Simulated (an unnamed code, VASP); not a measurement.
**AlGa3N4 in VASP and in the unnamed code**

File INCAR:

```
PREC     = Accurate       # precision mode
ENCUT    = 520            # plane-wave cutoff, eV
EDIFF    = 1E-7           # SCF threshold, eV
ISMEAR   = 0              # smearing method
SIGMA    = 0.05           # smearing width, eV
LREAL    = F              # projectors in reciprocal space
LASPH    = T              # aspherical terms in the spheres
NELM     = 100            # most SCF steps
ALGO     = Normal         # electronic algorithm
ISIF     = 2              # what is computed and relaxed
LWAVE    = F              # write WAVECAR
LCHARG   = F              # write CHGCAR
GGA      = CA             # functional
NBANDS   = 41             # bands
```

Contents of KPOINTS:

```
regular mesh
0
Gamma
  6 6 6
```

Contents of POSCAR:

```
AlGa3N4
1.0
    4.5588671544      0.2843948881      0.2843948881
    0.2843948881      4.5588671544      0.2843948881
    0.2843948881      0.2843948881      4.5588671544
Al Ga N
1 3 4
Direct
    0.0000000000      0.0000000000      0.0000000000
    0.5000000000      0.5000000000      0.0000000000
    0.5000000000      0.0000000000      0.5000000000
    0.0000000000      0.5000000000      0.5000000000
    0.7548078379      0.7548078379      0.2451921621
    0.7548078379      0.2451921621      0.7548078379
    0.2451921621      0.7548078379      0.7548078379
    0.2451921621      0.2451921621      0.2451921621
```

Input for the unnamed code:

```yaml
crystal:
  lattice:
    - [4.5588671544, 0.2843948881, 0.2843948881]
    - [0.2843948881, 4.5588671544, 0.2843948881]
    - [0.2843948881, 0.2843948881, 4.5588671544]
  atoms:
    - { symbol: Al, position: [0.0, 0.0, 0.0] }
    - { symbol: Ga, position: [0.5, 0.5, 0.0] }
    - { symbol: Ga, position: [0.5, 0.0, 0.5] }
    - { symbol: Ga, position: [0.0, 0.5, 0.5] }
    - { symbol: "N", position: [0.7548078379, 0.7548078379, 0.2451921621] }
    - { symbol: "N", position: [0.7548078379, 0.2451921621, 0.7548078379] }
    - { symbol: "N", position: [0.2451921621, 0.7548078379, 0.7548078379] }
    - { symbol: "N", position: [0.2451921621, 0.2451921621, 0.2451921621] }
basis:
  ecutwfc: 520.0
kpoints:
  mp_grid: { grid: [6, 6, 6] }
hamiltonian:
  xc: lda
  pseudopotentials: { kind: paw, paw: { folder: soft_1 } }
scf:
  occupations: { method: gaussian, width: 0.05 }
output:
  forces: true
  stress: true
  eigenvalues: true
```

Alike in both runs: task single point; functional LDA; k mesh 6 × 6 × 6; occupations gaussian, width 0.05 eV; no spin polarisation.

```csv
,VASP,unnamed code
version,VASP 6.6.1,unnamed code
potentials or method,"VASP PAW LDA potentials, release 64 (Al, Ga_d, N), cutoff 520 eV","scalar-relativistic, plane waves, PAW"
valence electrons in the cell,62,62
```

|  | VASP | unnamed code | unnamed code less VASP |
| --- | --- | --- | --- |
| gap on the k mesh at the Fermi level (eV) | 0.82 | 0.83 | +0.008 |
| least direct gap on the mesh (eV) | 0.82 | 0.83 | +0.008 |
| pressure (GPa) | -5.3 | -6.1 | -0.83 |
| traceless stress, the component that is largest in VASP (GPa) | -17.66 | -17.37 | +0.296 |
| rms of the force components (eV/Å) | 0.089 | 0.061 | -0.0276 |

LDA's correlation is that of Perdew and Zunger in VASP and of Perdew and Wang (1992) in the unnamed code. Atom by atom the forces differ by 0.035 eV/Å (rms over components).

Run times:

- unnamed code: 7.8 s of wall time on 2 threads of an Arm Neoverse V2, started by `dft run input.yaml --threads 2 --pin off --max-ram 4096MiB --backend cpu --events-out ev --progress --plain --runs-dir out`.

Each run was timed once on a host shared with other jobs, which can slow it. A time includes anything else that the run computed. The unnamed code was a development build. These times show the scale of the cost.
